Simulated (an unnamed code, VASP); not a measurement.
## ZrC: VASP beside the unnamed code

File INCAR:

```
SYSTEM = ZrC
  PREC = Accurate
  ENCUT = 520
  EDIFF = 1E-6
  ISMEAR = 0
  SIGMA = 0.1
  LREAL = .False.
  LASPH = .True.
  NELM = 60
  ALGO = Normal
  ISIF = 2
  LWAVE = .False.
  LCHARG = .False.
  GGA = PE
  NBANDS = 24
```

KPOINTS

```
regular mesh
0
Gamma
  12 12 8
  0 0 0
```

File POSCAR:

```
ZrC
1.0
    3.3914762718      0.0000000000      0.0000000000
   -1.6957381359      2.9371046077      0.0000000000
    0.0000000000      0.0000000000      5.2900530000
Zr C
2 2
Direct
    0.3333333300      0.6666666700      0.2500000000
    0.6666666700      0.3333333300      0.7500000000
    0.0265371162      0.0000000000      0.0000000000
    0.0000000000      0.0000000000      0.5000000000
```

Input for the unnamed code:

```yaml
crystal:
  lattice:
    - [3.3914762718, 0.0, 0.0]
    - [-1.6957381359, 2.9371046077, 0.0]
    - [0.0, 0.0, 5.290053]
  atoms:
    - { symbol: Zr, position: [0.33333333, 0.66666667, 0.25] }
    - { symbol: Zr, position: [0.66666667, 0.33333333, 0.75] }
    - { symbol: C, position: [0.0265371162, 0.0, 0.0] }
    - { symbol: C, position: [0.0, 0.0, 0.5] }
basis:
  ecutwfc: 420
kpoints:
  mp_grid: { grid: [12, 12, 8] }
hamiltonian:
  xc: pbe
scf:
  occupations: { method: gaussian, width: 0.1 }
output:
  forces: true
  stress: true
  eigenvalues: true
```

Change from the starting cell: one atom moved.

Alike in both runs: task single point; functional PBE; k mesh 12 × 12 × 8; occupations gaussian, width 0.1 eV; no spin polarisation.

|  | VASP | unnamed code |
| --- | --- | --- |
| version | VASP 6.6.1 | unnamed code |
| potentials or method | VASP PAW PBE potentials, release 64 (Zr_sv, C) | scalar-relativistic, plane waves, PAW |
| plane-wave cutoff (eV) | 520 | 420 |
| valence electrons in the cell | 32 | 32 |

The unnamed code gave:

- gap on the k mesh at the Fermi level (eV): none
- pressure (GPa): -1.9
- traceless stress, the component that is largest in VASP (GPa): 0.80
- rms of the force components (eV/Å): 0.395

**Question.** What did VASP give for the same quantities?

**Answer.** gap on the k mesh at the Fermi level (eV): none; pressure (GPa): -1.7; traceless stress, the component that is largest in VASP (GPa): 0.79; rms of the force components (eV/Å): 0.397.

Atom by atom the forces differ by 0.001 eV/Å (rms over components). A gap of «none» marks a metal or a gap that the smearing closes.
